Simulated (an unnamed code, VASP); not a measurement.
# AlCd2: VASP beside the unnamed code

Contents of INCAR:

```
SYSTEM = AlCd2
  PREC = Accurate
  ENCUT = 520
  EDIFF = 1E-6
  ISMEAR = 0
  SIGMA = 0.1
  LREAL = .False.
  LASPH = .True.
  NELM = 100
  ALGO = Fast
  ISIF = 2
  LWAVE = .False.
  LCHARG = .True.
  GGA = PE
  LELF = .True.
  LVHAR = .True.
  NBANDS = 36
```

KPOINTS

```
Automatic mesh
0
Gamma
  6 6 2
  0 0 0
```

File POSCAR:

```
AlCd2
1.0
    3.2710435271      0.0000000000      0.0000000000
   -1.6355217636      2.8328067914      0.0000000000
    0.0000000000      0.0000000000     12.7230179655
Al Cd
2 4
Direct
    0.3333333333      0.6666666667      0.2500000000
    0.6666666667      0.3333333333      0.7500000000
    0.3333333333      0.6666666667      0.6275000000
    0.6666666667      0.3333333333      0.1275000000
    0.3333333333      0.6666666667      0.8725000000
    0.6666666667      0.3333333333      0.3725000000
```

Input for the unnamed code:

```yaml
crystal:
  lattice:
    - [3.2710435271, 0.0, 0.0]
    - [-1.6355217636, 2.8328067914, 0.0]
    - [0.0, 0.0, 12.7230179655]
  atoms:
    - { symbol: Al, position: [0.3333333333, 0.6666666667, 0.25] }
    - { symbol: Al, position: [0.6666666667, 0.3333333333, 0.75] }
    - { symbol: Cd, position: [0.3333333333, 0.6666666667, 0.6275] }
    - { symbol: Cd, position: [0.6666666667, 0.3333333333, 0.1275] }
    - { symbol: Cd, position: [0.3333333333, 0.6666666667, 0.8725] }
    - { symbol: Cd, position: [0.6666666667, 0.3333333333, 0.3725] }
basis:
  ecutwfc: 420
kpoints:
  mp_grid: { grid: [6, 6, 2] }
hamiltonian:
  xc: pbe
scf:
  occupations: { method: gaussian, width: 0.1 }
  lower_state_search: "off"
output:
  forces: true
  stress: true
  eigenvalues: true
```

Alike in both runs: task single point; functional PBE; k mesh 6 × 6 × 2; occupations gaussian, width 0.1 eV; no spin polarisation.

|  | VASP | unnamed code |
| --- | --- | --- |
| version | VASP 6.6.1 | unnamed code |
| potentials or method | VASP PAW PBE potentials, release 64 (Al, Cd) | scalar-relativistic, plane waves, PAW |
| plane-wave cutoff (eV) | 520 | 420 |
| valence electrons in the cell | 54 | 86 |

```csv
,VASP,unnamed code,unnamed code less VASP
gap on the k mesh at the Fermi level (eV),none,none,-
pressure (GPa),25.2,24.8,-0.45
"traceless stress, the component that is largest in VASP (GPa)",4.08,4.04,-0.045
rms of the force components (eV/Å),2.000,1.977,-0.0237
```

Atom by atom the forces differ by 0.024 eV/Å (rms over components). A gap of «none» marks a metal or a gap that the smearing closes. VASP's potentials hold 54 valence electrons a cell and the unnamed code's 86, so a difference there can come from the potentials and not from the codes.

The k mesh is coarse, so the values compare programs but aren't converged.

Time and hardware:

- unnamed code: 6.7 s of wall time on 1 thread of an AMD EPYC 7R43 (Zen 3), started by `dft run input.yaml --threads 1 --pin off --max-ram 2560MiB --backend cpu --events-out ev --progress --plain --runs-dir out`.

Each run was timed once on a host shared with other jobs, which can slow it. A time includes anything else that the run computed. The unnamed code was a development build. These times show the scale of the cost.
